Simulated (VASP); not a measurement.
# Mn (P6/mmm) in VASP: notebook, part 2 of 2

VASP 6.6.1. The steps go on from the part before.

## Step 3: Single point, PBEsol, collinear spin, ferrimagnetic start

Input file INCAR:

```
PREC = Accurate
ENCUT = 520
EDIFF = 1E-6
ISMEAR = 0
SIGMA = 0.1
LREAL = F
LASPH = T
NELM = 150
ALGO = Fast
ISIF = 2
LWAVE = F
LCHARG = T
ISPIN = 2
MAGMOM = 2.21 -0.79 -0.79
LORBIT = 11
LMAXMIX = 4
GGA = PS
LELF = T
LVHAR = T
NBANDS = 30
```

Input file KPOINTS:

```
Automatic mesh
0
Gamma
  6 6 8
```

Input file POSCAR:

```
Mn
1.0
    3.8434356661      0.0000000000      0.0000000000
   -1.9217178330      3.3285129246      0.0000000000
    0.0000000000      0.0000000000      2.4303097307
Mn
3
Direct
    0.0000000000      0.0000000000      0.0000000000
    0.3333333333      0.6666666667      0.5000000000
    0.6666666667      0.3333333333      0.5000000000
```

Potentials or basis: VASP PAW PBE potentials, release 64 (Mn_pv).

On the command line:

```sh
cat potpaw_PBE.64/Mn_pv/POTCAR > POTCAR
mpirun -np 1 vasp_std > vasp.out
```

OUTCAR:

```text
PREC = Accurate
   ENCUT = 520
   EDIFF = 1E-6
   ISMEAR = 0
   LREAL = F
   LASPH = T
   NELM = 150
   ISIF = 2
   ISPIN = 2
   LORBIT = 11
   GGA = PS

 ion  position               nearest neighbor table
   1  0.000  0.000  0.000-   2 2.53   3 2.53   2 2.53   3 2.53   2 2.53   2 2.53   3 2.53   3 2.53
                             3 2.53   3 2.53   2 2.53   2 2.53
   2  0.333  0.667  0.500-   3 2.22   3 2.22   3 2.22   1 2.53   1 2.53   1 2.53   1 2.53   1 2.53
                             1 2.53
   3  0.667  0.333  0.500-   2 2.22   2 2.22   2 2.22   1 2.53   1 2.53   1 2.53   1 2.53   1 2.53
                             1 2.53

  LATTYP: Found a hexagonal cell.
 ALAT       =     3.8434356661
 C/A-ratio  =     0.6323274127

  Lattice vectors:

 A1 = (   3.8434356661,   0.0000000000,   0.0000000000)
 A2 = (  -1.9217178330,   3.3285129246,   0.0000000000)
 A3 = (   0.0000000000,   0.0000000000,   2.4303097307)

Analysis of symmetry for initial positions (statically):
=====================================================================
 Subroutine PRICEL returns:
 Original cell was already a primitive cell.

 Routine SETGRP: Setting up the symmetry group for a
 hexagonal supercell.

 Subroutine GETGRP returns: Found 24 space group operations
 (whereof 24 operations were pure point group operations)
 out of a pool of 24 trial point group operations.

The static configuration has the point symmetry D_6h.

Analysis of symmetry for dynamics (positions and initial velocities):
=====================================================================
 Subroutine PRICEL returns:
 Original cell was already a primitive cell.

 Routine SETGRP: Setting up the symmetry group for a
 hexagonal supercell.

 Subroutine GETGRP returns: Found 24 space group operations
 (whereof 24 operations were pure point group operations)
 out of a pool of 24 trial point group operations.

The dynamic configuration has the point symmetry D_6h.

Analysis of structural, dynamic, and magnetic symmetry:
=====================================================================
 Subroutine PRICEL returns:
 Original cell was already a primitive cell.

[... 155 lines left out ...]
  free energy    TOTEN  =       -28.99367742 eV

  energy without entropy =      -28.98119255  energy(sigma->0) =      -28.98743498

 E-fermi :  10.7930     XC(G=0): -14.3943

 val. band max:       10.7656260242   @ k =   0.3333   0.0000   0.0000
 cond. band min:      10.8004999723   @ k =   0.5000  -0.0000   0.5000
 fundamental gap:      0.0348739481
 Fermi energy:        10.7929665229

 spin component 1

 k-point     1 :       0.0000    0.0000    0.0000
  band No.  band energies     occupation
      1     -37.3468      1.00000
      2     -37.3468      1.00000
      3     -36.9752      1.00000
      4     -36.9752      1.00000
      5     -36.8648      1.00000
      6     -36.6448      1.00000
[... 781 lines left out ...]
     29      21.9374      0.00000
     30      23.3222      0.00000

 [... further k-points ...]

 spin component 2

 k-point     1 :       0.0000    0.0000    0.0000
  band No.  band energies     occupation
      1     -37.3470      1.00000
      2     -37.3470      1.00000
      3     -36.9749      1.00000
      4     -36.9749      1.00000
      5     -36.8649      1.00000
      6     -36.6450      1.00000
[... 781 lines left out ...]
     29      21.9374      0.00000
     30      23.3223      0.00000

 [... further k-points ...]
[... 5 lines left out ...]
  --------------------------------------------------------------------------------------
  -------------------------------------------------------------------------------------
  Total        0.1174649      0.1174649      0.0785698      0.0000000     -0.0000000      0.0000000
  in kB        6.0532284      6.0532284      4.0488787      0.0000000     -0.0000000      0.0000000
  external PRESSURE =       5.3851118 kB  Pullay stress =       0.0000000 kB

 VOLUME and BASIS-vectors are now :
 -----------------------------------------------------------------------------
  energy-cutoff  :      520.00
  volume of cell :       31.09
      direct lattice vectors                 reciprocal lattice vectors
     3.843435666  0.000000000  0.000000000     0.260183879  0.150217233  0.000000000
    -1.921717833  3.328512925  0.000000000     0.000000000  0.300434465  0.000000000
     0.000000000  0.000000000  2.430309731     0.000000000  0.000000000  0.411470187

 POSITION                                       TOTAL-FORCE (eV/Angst)
 -----------------------------------------------------------------------------------
      0.00000      0.00000      0.00000        -0.000000     -0.000000      0.000000
     -0.00000      2.21901      1.21515        -0.000000      0.000000      0.000000
      1.92172      1.10950      1.21515         0.000000     -0.000000     -0.000000
 -----------------------------------------------------------------------------------
    total drift:                               -0.000000      0.000000      0.000000

  FREE ENERGIE OF THE ION-ELECTRON SYSTEM (eV)
  ---------------------------------------------------
  free  energy   TOTEN  =       -28.9936774197 eV

  energy  without entropy=      -28.9811925459  energy(sigma->0) =      -28.98743498

 total charge

# of ion       s       p       d       tot
------------------------------------------
    1        0.419   6.409   5.186  12.014
    2        0.451   6.432   5.253  12.136
    3        0.451   6.432   5.253  12.136
--------------------------------------------------
tot          1.320  19.273  15.693  36.286

 magnetization (x)

# of ion       s       p       d       tot
------------------------------------------
    1        0.000   0.000   0.000   0.000
    2       -0.000  -0.000  -0.000  -0.000
    3       -0.000  -0.000  -0.000  -0.000
--------------------------------------------------
tot         -0.000  -0.000   0.000   0.000
```

stdout:

```text
POSCAR found type information on POSCAR Mn
 POSCAR found :  1 types and       3 ions
 scaLAPACK will be used
 -----------------------------------------------------------------------------
|                                                                             |
|                                                                             |
|     You enforced a specific xc type in the INCAR file but a different       |
|     I HOPE YOU KNOW WHAT YOU ARE DOING!                                     |
|                                                                             |
 -----------------------------------------------------------------------------

 LDA part: xc-table for (Slater+PW92), standard interpolation
 POSCAR, INCAR and KPOINTS ok, starting setup
 FFT: planning ... GRIDC
 FFT: planning ... GRID_SOFT
 FFT: planning ... GRID
 WAVECAR not read
 entering main loop
```

Wall time 1.7 min (1 thread of Intel Xeon 8259CL, shared host); peak memory 0.18 GiB.

What came out:

| Property | Result |
| --- | --- |
| Free energy | -28.9937 eV |
| Pressure | 0.5 GPa |
| Net moment | 0.00 μB per cell |
| Valence electrons inside the program's atomic spheres | Mn 12.01, 12.14 (each value once) |

Stress tensor (GPa, compression positive):
```
0.61 0.00 0.00
0.00 0.61 0.00
0.00 0.00 0.40
```

Caveat: the moments typed at the start vanished in this run; the PAW data sets were made with another functional, which shifts forces and pressure a little.

## Step 4: Single point, PBEsol, collinear spin, ferromagnetic start

This run uses another cell than the first one, of 12.34 Å³/atom.

Input file INCAR:

```
SYSTEM = Mn
ALGO = Fast ; EDIFF = 1E-6
ENCUT = 520 ; GGA = PS
ISIF = 2 ; ISMEAR = 0
ISPIN = 2 ; LASPH = .TRUE.
LCHARG = .TRUE. ; LELF = .TRUE.
LMAXMIX = 4 ; LORBIT = 11
LREAL = .FALSE. ; LVHAR = .TRUE.
LWAVE = .FALSE. ; MAGMOM = 4 4 4
NBANDS = 30 ; NELM = 150
PREC = Accurate ; SIGMA = 0.1
```

Input file KPOINTS:

```
k-points
0
G
  6 6 8
  0 0 0
```

Input file POSCAR:

```
Mn
1.0
    4.1003728504      0.0000000000      0.0000000000
   -2.0501864252      3.5510270534      0.0000000000
    0.0000000000      0.0000000000      2.5416080387
Mn
3
Direct
    0.0000000000      0.0000000000      0.0000000000
    0.3333333333      0.6666666667      0.5000000000
    0.6666666667      0.3333333333      0.5000000000
```

On the command line:

```sh
cat potpaw_PBE.64/Mn_pv/POTCAR > POTCAR
mpirun -np 1 vasp_std > vasp.out
```

Run time: 2.8 min. Hardware: 1 thread of Intel Xeon 8259CL, shared host; peak memory 0.19 GiB.

It converged, with:

| Quantity | Value |
| --- | --- |
| Free energy | -28.2187 eV |
| Pressure | -35.7 GPa |
| Net moment | 0.00 μB per cell |
| Valence electrons inside the program's atomic spheres | Mn 11.70, 11.80 (each value once) |

Stress tensor (GPa, compression positive):
```
-37.90   0.00   0.00
  0.00 -37.90   0.00
  0.00   0.00 -31.43
```

Levels at points of the mesh, in eV from the Fermi level:
Spin up:
| k point | band 16 | band 17 | band 18 | band 19 | band 20 | band 21 | band 22 | band 23 |
| --- | --- | --- | --- | --- | --- | --- | --- | --- |
| (0.00, 0.00, 0.00) | -1.52 | -1.01 | -0.43 | -0.43 | -0.01 | -0.01 | 0.07 | 0.07 |
| (0.50, 0.00, 0.00) | -1.25 | -1.02 | -0.69 | 0.12 | 0.18 | 0.96 | 0.97 | 1.16 |
| (0.00, 0.00, 0.50) | -0.58 | -0.58 | -0.54 | -0.54 | 1.12 | 1.12 | 1.45 | 1.45 |
| (0.50, 0.00, 0.50) | -1.09 | -0.62 | -0.49 | -0.08 | 0.35 | 0.98 | 1.23 | 1.44 |
Spin down:
```
           k point  band 17  band 18  band 19  band 20  band 21  band 22
(0.00, 0.00, 0.00)    -1.01    -0.43    -0.43    -0.01    -0.01     0.07
(0.50, 0.00, 0.00)    -1.02    -0.69     0.12     0.18     0.96     0.97
(0.00, 0.00, 0.50)    -0.58    -0.54    -0.54     1.12     1.12     1.45
(0.50, 0.00, 0.50)    -0.62    -0.49    -0.08     0.35     0.99     1.23
```

Caveat: the stress differs along the axes, from -38 to -31 GPa; the moments typed at the start vanished in this run; the PAW data sets were made with another functional, which shifts forces and pressure a little.

## Step 5: Relaxation of cell and atoms, PBEsol

Input file INCAR:

```
PREC = Accurate ; ENCUT = 600
EDIFF = 1E-7 ; ISMEAR = 0
SIGMA = 0.1 ; LREAL = F
LASPH = T ; NELM = 60
ALGO = Fast ; ISIF = 3
LWAVE = F ; LCHARG = F
GGA = PS ; IBRION = 2
NSW = 80 ; EDIFFG = -0.01
```

Input file KPOINTS:

```
Automatic mesh
0
Gamma
  12 12 18
```

Input file POSCAR:

```
Mn
1.0
    3.8434356661      0.0000000000      0.0000000000
   -1.9217178330      3.3285129246      0.0000000000
    0.0000000000      0.0000000000      2.4303097307
Mn
3
Direct
    0.0000000000      0.0000000000      0.0000000000
    0.3333333333      0.6666666667      0.5000000000
    0.6666666667      0.3333333333      0.5000000000
```

On the command line:

```sh
cat potpaw_PBE.64/Mn_pv/POTCAR > POTCAR
mpirun -np 1 vasp_std > vasp.out
```

Wall time 8.6 min (1 thread of Intel Xeon 6975P-C (Granite Rapids), shared host); peak memory 0.25 GiB.

Results (log left out):

```yaml
Free_energy: -28.9924 eV
Relaxed_volume: 10.38 Å³/atom
Relaxed_cell: a = 3.852 Å, b = 3.852 Å, c = 2.424 Å, α = 90.00°, β = 90.00°, γ = 120.00°
Space_group_after_relaxing_to_0.1_Å: P6/mmm (No. 191)
Energy_gained_by_relaxing: 0.3 meV/atom
Ionic_steps: 7
Pressure_after_relaxing: 0.0 GPa
Band_gap_on_the_k_mesh: zero (an odd number of electrons rules out a gap without spin polarisation)
```

The path:
| step | energy change (eV) | largest force (eV/Å) | pressure (GPa) | volume (Å³) |
| --- | --- | --- | --- | --- |
| 1 | 0.0000 | 0.0000 | 0.67 | 31.09 |
| 2 | -0.0003 | 0.0000 | -1.33 | 31.28 |
| 3 | -0.0007 | 0.0000 | -0.45 | 31.20 |
| 4 | -0.0007 | 0.0000 | -0.44 | 31.20 |
| 5 | -0.0008 | 0.0000 | 0.31 | 31.12 |
| 6 | -0.0008 | 0.0000 | 0.07 | 31.14 |
| 7 | -0.0008 | 0.0000 | 0.03 | 31.15 |

Final structure:
```
Mn
1.0
     3.85246    0.00000    0.00000
    -1.92623    3.33633    0.00000
     0.00000    0.00000    2.42353
Mn
3
Direct
  0.00000 0.00000 0.00000
  0.33333 0.66667 0.50000
  0.66667 0.33333 0.50000
```

Levels at points of the mesh, in eV from the Fermi level:
```
           k point  band 16  band 17  band 18  band 19  band 20  band 21  band 22  band 23
(0.00, 0.00, 0.00)    -1.73    -1.14    -0.55    -0.55    -0.10    -0.10     0.01     0.01
(0.50, 0.00, 0.00)    -1.57    -1.14    -1.01     0.07     0.16     1.29     1.35     1.50
(0.00, 0.00, 0.50)    -0.72    -0.72    -0.64    -0.64     1.49     1.49     1.90     1.90
(0.50, 0.00, 0.50)    -1.40    -0.72    -0.65     0.04     0.47     1.23     1.65     1.85
```

Caveat: the highest band is partly filled, so the run has too few bands; the PAW data sets were made with another functional, which shifts forces and pressure a little; the run has no spin polarisation. Spin polarisation is off, so any magnetic state and its effect on volume and gap are missing.

The gap in the log of VASP goes by the Fermi energy; the results here count the filled bands.